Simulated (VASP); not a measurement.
# Gd (Im-3m) in VASP: a series of runs, part 2 of 2

VASP 6.6.1. The steps go on from the part before.

## Step 5: Single point, PBE, collinear spin, ferromagnetic start

INCAR reads:

```
PREC = Accurate
ENCUT = 520
EDIFF = 1E-6
ISMEAR = -1
SIGMA = 0.05
LREAL = False
LASPH = True
NELM = 150
ALGO = Normal
ISIF = 2
LWAVE = False
LCHARG = False
ISPIN = 2
MAGMOM = 7
LORBIT = 11
NUPDOWN = 7.0
LMAXMIX = 6
GGA = PE
NBANDS = 19
```

KPOINTS reads:

```
Automatic mesh
0
Gamma
  8 8 8
```

POSCAR reads:

```
Gd
1.0
   -2.0250000000      2.0250000000      2.0250000000
    2.0250000000     -2.0250000000      2.0250000000
    2.0250000000      2.0250000000     -2.0250000000
Gd
1
Direct
    0.0000000000      0.0000000000      0.0000000000
```

Potentials or basis: VASP PAW PBE potentials, release 64 (Gd).

Run with:

```sh
> cat potpaw_PBE.64/Gd/POTCAR > POTCAR
> mpirun -np 1 vasp_std > vasp.out
```

OUTCAR:

```text
PREC = Accurate
   ENCUT = 520
   EDIFF = 1E-6
   ISMEAR = -1
   LREAL = False
   LASPH = True
   NELM = 150
   ISIF = 2
   ISPIN = 2
   LORBIT = 11
   NUPDOWN = 7.0
   GGA = PE

 ion  position               nearest neighbor table
   1  0.000  0.000  0.000-

  LATTYP: Found a body centered cubic cell.
 ALAT       =     4.0500000000

  Lattice vectors:

 A1 = (  -2.0250000000,   2.0250000000,   2.0250000000)
 A2 = (   2.0250000000,  -2.0250000000,   2.0250000000)
 A3 = (   2.0250000000,   2.0250000000,  -2.0250000000)

Analysis of symmetry for initial positions (statically):
=====================================================================
 Subroutine PRICEL returns:
 Original cell was already a primitive cell.

 Routine SETGRP: Setting up the symmetry group for a
 body centered cubic supercell.

 Subroutine GETGRP returns: Found 48 space group operations
 (whereof 48 operations were pure point group operations)
 out of a pool of 48 trial point group operations.

The static configuration has the point symmetry O_h .

Analysis of symmetry for dynamics (positions and initial velocities):
=====================================================================
 Subroutine PRICEL returns:
 Original cell was already a primitive cell.

 Routine SETGRP: Setting up the symmetry group for a
 body centered cubic supercell.

 Subroutine GETGRP returns: Found 48 space group operations
 (whereof 48 operations were pure point group operations)
 out of a pool of 48 trial point group operations.

The dynamic configuration has the point symmetry O_h .

Analysis of structural, dynamic, and magnetic symmetry:
=====================================================================
 Subroutine PRICEL returns:
 Original cell was already a primitive cell.

 Routine SETGRP: Setting up the symmetry group for a
 body centered cubic supercell.

 Subroutine GETGRP returns: Found 48 space group operations
 (whereof 48 operations were pure point group operations)
 out of a pool of 48 trial point group operations.

The overall configuration has the point symmetry O_h .

 Subroutine INISYM returns: Found 48 space group operations
 (whereof 48 operations are pure point group operations),
 and found     1 'primitive' translations

----------------------------------------------------------------------------------------

                                     Primitive cell

  volume of cell :      33.2151

  direct lattice vectors                    reciprocal lattice vectors
    -2.025000000  2.025000000  2.025000000     0.000000000  0.246913580  0.246913580
     2.025000000 -2.025000000  2.025000000     0.246913580  0.000000000  0.246913580
     2.025000000  2.025000000 -2.025000000     0.246913580  0.246913580  0.000000000

  length of vectors
     3.507402885  3.507402885  3.507402885     0.349188534  0.349188534  0.349188534

  position of ions in fractional coordinates (direct lattice)
     0.000000000  0.000000000  0.000000000

  ion indices of the primitive-cell ions
   primitive index   ion index
                 1           1

----------------------------------------------------------------------------------------

 KPOINTS: Automatic mesh

[... 51 lines left out ...]
   total plane-waves  NPLWV =  21952
   dimension x,y,z NGX =    28 NGY =   28 NGZ =   28
   dimension x,y,z NGXF=    56 NGYF=   56 NGZF=   56
   ions per type =               1
   NGX,Y,Z   is equivalent  to a cutoff of  13.27, 13.27, 13.27 a.u.
   NGXF,Y,Z  is equivalent  to a cutoff of  26.54, 26.54, 26.54 a.u.
 SYSTEM =  unknown system
   PREC   = accura    normal or accurate (medium, high low for compatibility)
   ISTART =      0    job   : 0-new  1-cont  2-samecut
   ICHARG =      2    charge: 1-file 2-atom 10-const
   ISPIN  =      2    spin polarized calculation?
   LNONCOLLINEAR =      F non collinear calculations
   LSORBIT =      F    spin-orbit coupling
   LASPH  =      T    aspherical Exc in radial PAW
   ENCUT  =  520.0 eV  38.22 Ry    6.18 a.u.   6.52  6.52  6.52*2*pi/ulx,y,z
   NELM   =    150;   NELMIN=  2; NELMDL= -5     # of ELM steps
   EDIFF  = 0.1E-05   stopping-criterion for ELM
   LREAL  =      F    real-space projection
   EDIFFG = 0.1E-04   stopping-criterion for IOM
   NSW    =      0    number of steps for IOM
   IBRION =     -1    ionic relax: 0-MD 1-quasi-New 2-CG
   NFREE  =      0    steps in history (QN), initial steepest desc. (CG)
   ISIF   =      2    stress and relaxation
   ISYM   =      2    0-nonsym 1-usesym 2-fastsym
   POTIM  = 0.5000    time-step for ionic-motion
   TEBEG  =    0.0;   TEEND  =   0.0 temperature during run
   PSTRESS=    0.0 pullay stress
   NELECT =      18.0000    total number of electrons
   NUPDOWN=       7.0000    fix difference up-down
   EMIN   =  10.00;   EMAX   =-10.00  energy-range for DOS
   EFERMI =   0.00;   METHOD = LEGACY
   ISMEAR =    -1;   SIGMA  =   0.05  broadening in eV -4-tet -1-fermi 0-gaus
   EFERMI_NEDOS =   21; number of points for ismear=-14 and -15
   IALGO  =     38    algorithm
   IMIX   =      4    mixing-type and parameters
     AMIX     =   0.40;   BMIX     =  1.00
     AMIX_MAG =   1.60;   BMIX_MAG =  1.00
  volume/ion in A,a.u.               =      33.22       224.15
  Fermi-wavevector in a.u.,A,eV,Ry     =   1.334711  2.522238 24.238153  1.781454
  Thomas-Fermi vector in A             =   2.463472
   LORBIT       =     11    0 simple, 1 ext, 2 COOP (PROOUT), +10 PAW based schemes
   GGA     = PE    functional components
   LHFCALC =     F    Hartree Fock is set to
   AEXX    =    0.0000 exact exchange contribution
   IVDW    =     0    specifies the selected vdW correction
   LEPSILON=     F    determine dielectric tensor
   LRPA    =     F    only Hartree local field effects (RPA)
 spin polarized calculation
  energy-cutoff  :      520.00
  volume of cell :       33.22
 maximum number of plane-waves:       935
 NGX is ok and might be reduce to    28

 number of electron      18.0000009 magnetization       7.0000012

 Free energy of the ion-electron system (eV)
  ---------------------------------------------------
  ext. energy  EPLUGINS =         0.00000000
  ---------------------------------------------------
  free energy    TOTEN  =       -11.55543654 eV

  energy without entropy =      -11.52732745  energy(sigma->0) =      -11.54138199

 E-fermi :   3.2341     XC(G=0):  -9.9652

 val. band max:        3.1093514974   @ k =   0.2500   0.2500   0.0000
 cond. band min:       2.9245419095   @ k =   0.3750   0.1250   0.0000
 fundamental gap:     -0.1848095879
 Fermi energy:         2.8900417995

 spin component 1

 k-point     1 :       0.0000    0.0000    0.0000
  band No.  band energies     occupation
      1     -42.1266      1.00000
      2     -19.1813      1.00000
      3     -19.1813      1.00000
      4     -19.1813      1.00000
      5      -1.8894      1.00000
      6      -1.5550      1.00000
[... 517 lines left out ...]
     18      12.8457      0.00000
     19      14.3047      0.00000

 [... further k-points ...]

 spin component 2

 k-point     1 :       0.0000    0.0000    0.0000
  band No.  band energies     occupation
      1     -39.0296      1.00000
      2     -16.9347      1.00000
      3     -16.9347      1.00000
      4     -16.9347      1.00000
      5      -1.4701      1.00000
      6       3.5419      0.00212
[... 517 lines left out ...]
     18      13.7990      0.00000
     19      15.3559      0.00000

 [... further k-points ...]

------------------------ aborting loop because EDIFF is reached ----------------------------------------

  FORCE on cell =-STRESS in cart. coord.  units (eV):
  Direction    XX          YY          ZZ          XY          YZ          ZX
  --------------------------------------------------------------------------------------
  -------------------------------------------------------------------------------------
  Total        0.0863156      0.0863156      0.0863156     -0.0000000      0.0000000     -0.0000000
  in kB        4.1635578      4.1635578      4.1635578     -0.0000000      0.0000000     -0.0000000
  external PRESSURE =       4.1635578 kB  Pullay stress =       0.0000000 kB

 VOLUME and BASIS-vectors are now :
 -----------------------------------------------------------------------------
  energy-cutoff  :      520.00
  volume of cell :       33.22
      direct lattice vectors                 reciprocal lattice vectors
    -2.025000000  2.025000000  2.025000000     0.000000000  0.246913580  0.246913580
     2.025000000 -2.025000000  2.025000000     0.246913580  0.000000000  0.246913580
     2.025000000  2.025000000 -2.025000000     0.246913580  0.246913580  0.000000000

 POSITION                                       TOTAL-FORCE (eV/Angst)
 -----------------------------------------------------------------------------------
      0.00000      0.00000      0.00000        -0.000000      0.000000      0.000000
 -----------------------------------------------------------------------------------
    total drift:                                0.000000      0.000000      0.000000

  FREE ENERGIE OF THE ION-ELECTRON SYSTEM (eV)
  ---------------------------------------------------
  free  energy   TOTEN  =       -11.5554365385 eV

  energy  without entropy=      -11.5273274510  energy(sigma->0) =      -11.54138199

 total charge

# of ion       s       p       d       f       tot
--------------------------------------------------
    1        2.072   5.564   0.540   7.044  15.220

 magnetization (x)

# of ion       s       p       d       f       tot
--------------------------------------------------
    1        0.001  -0.074   0.080   6.745   6.752
```

OSZICAR:

```text
N       E                     dE             d eps       ncg     rms          rms(c)
DAV:   1     0.992627494676E+02    0.99263E+02   -0.65028E+03  2861   0.480E+03
DAV:   2     0.513726066155E+01   -0.94125E+02   -0.86962E+02  2741   0.370E+02
[... 12 lines left out ...]
DAV:  15    -0.115557726666E+02   -0.34339E-03   -0.37800E-03  3061   0.145E+00    0.219E+00
DAV:  16    -0.115555707518E+02    0.20191E-03   -0.27880E-03  3114   0.125E+00    0.199E+00
DAV:  17    -0.115554297470E+02    0.14100E-03   -0.39512E-04  3342   0.453E-01    0.844E-01
DAV:  18    -0.115554340770E+02   -0.43299E-05   -0.76682E-05  4074   0.121E-01    0.279E-01
DAV:  19    -0.115554364519E+02   -0.23750E-05   -0.84264E-06  3938   0.379E-02    0.103E-01
DAV:  20    -0.115554365385E+02   -0.86575E-07   -0.13064E-06  2183   0.185E-02
   1 F= -.11555437E+02 E0= -.11541382E+02  d E =-.281091E-01  mag=     7.0000
```

stdout:

```text
POSCAR found type information on POSCAR Gd
 POSCAR found :  1 types and       1 ions
 scaLAPACK will be used
 LDA part: xc-table for (Slater+PW92), standard interpolation
 POSCAR, INCAR and KPOINTS ok, starting setup
 FFT: planning ... GRIDC
 FFT: planning ... GRID_SOFT
 FFT: planning ... GRID
 WAVECAR not read
 entering main loop
```

It took 33 s on 1 thread of AMD EPYC 9R45 (Zen 5), shared host; peak memory 0.16 GiB.

Results:

* Free energy: -11.5554 eV
* Pressure: 0.4 GPa
* Net moment: 7.00 μB per cell
* Site moments: Gd +6.75 μB
* Valence electrons inside the program's atomic spheres: Gd 15.22

Caveat: spin-orbit coupling is left out, which moves the levels of the heavy elements; the total moment is fixed, so each spin has its own Fermi level and the state may be an excited one; semilocal functionals describe open f shells poorly, which spoils levels, moments and volumes. The state reached can hang on the start; a lower one may exist.

## Step 6: Overview

| fixed moment (μB) | pressure (GPa) | moment (μB) |
| --- | --- | --- |
| 1.8 | 1.3 | 1.80 |
| 3.5 | 3.1 | 3.50 |
| 5.2 | 3.3 | 5.20 |
| 7.0 | 0.4 | 7.00 |

Alike in all rows: task single point; level PBE; potentials or basis VASP PAW PBE potentials, release 64 (Gd); spin collinear, ferromagnetic start; cell as given; k mesh 8 × 8 × 8; cutoff (eV) 520; smearing fermi-dirac 0.05 eV.

Caveats: spin-orbit coupling is left out, which moves the levels of the heavy elements; the total moment is fixed, so each spin has its own Fermi level and the state may be an excited one; semilocal functionals describe open f shells poorly, which spoils levels, moments and volumes; the cell stands under pressure (at least some runs).

Total energies depend on the potentials used, so only differences within one code and one set of settings carry meaning.
